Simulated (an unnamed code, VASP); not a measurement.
**One calculation of Si4O7, two programs**

```
Si O
1.0
     0.00000    4.15486   -2.66143
     0.00000   -4.15486   -2.66143
    -4.15486    0.00000    2.66143
Si O
4 7
Direct
  0.25000 0.75000 0.50000
  0.75000 0.25000 0.50000
  0.00000 0.00000 0.00000
  0.50000 0.50000 0.00000
  0.00000 0.30556 0.30556
  0.55556 0.75000 0.80556
  0.05556 0.25000 0.80556
  0.00000 0.69444 0.69444
  0.45745 0.14583 0.60328
  0.94444 0.75000 0.19444
  0.44444 0.25000 0.19444
```

Change from the starting cell: O vacancy; atom 9 moved 0.125 of the way to it and -0.250 Å across, host rigid.

Alike in both runs: task single point; functional LDA; k mesh 6 × 6 × 6; occupations gaussian, width 0.05 eV; no spin polarisation.

```csv
,VASP,unnamed code
version,VASP 6.6.1,unnamed code
potentials or method,"VASP PAW LDA potentials, release 64 (Si, O), cutoff 520 eV","scalar-relativistic, plane waves, PAW"
valence electrons in the cell,58,58
```

```csv
,VASP,unnamed code,unnamed code less VASP
gap on the k mesh at the Fermi level (eV),1.64,1.64,+0.001
least direct gap on the mesh (eV),2.14,2.14,+0.005
pressure (GPa),5.6,4.6,-0.97
"traceless stress, the component that is largest in VASP (GPa)",4.73,3.97,-0.756
rms of the force components (eV/Å),1.642,1.625,-0.0178
```

LDA's correlation is that of Perdew and Zunger in VASP and of Perdew and Wang (1992) in the unnamed code. Atom by atom the forces differ by 0.027 eV/Å (rms over components).

Time and hardware:

|  | VASP | unnamed code |
| --- | --- | --- |
| wall time | not given | 7.8 s |
| run on | 1 core | 4 threads |
| processor | AMD EPYC 7R13 | Arm Neoverse V1 |
| launch command | `mpirun -np 1 vasp_std > vasp.out` | `dft run input.yaml --threads 4 --pin off --max-ram 8192MiB --backend cpu --events-out ev --progress --plain --runs-dir out` |

Each time is that of a single run on a shared host, so it is rough. A time includes anything else that the run computed. The unnamed code was a development build.
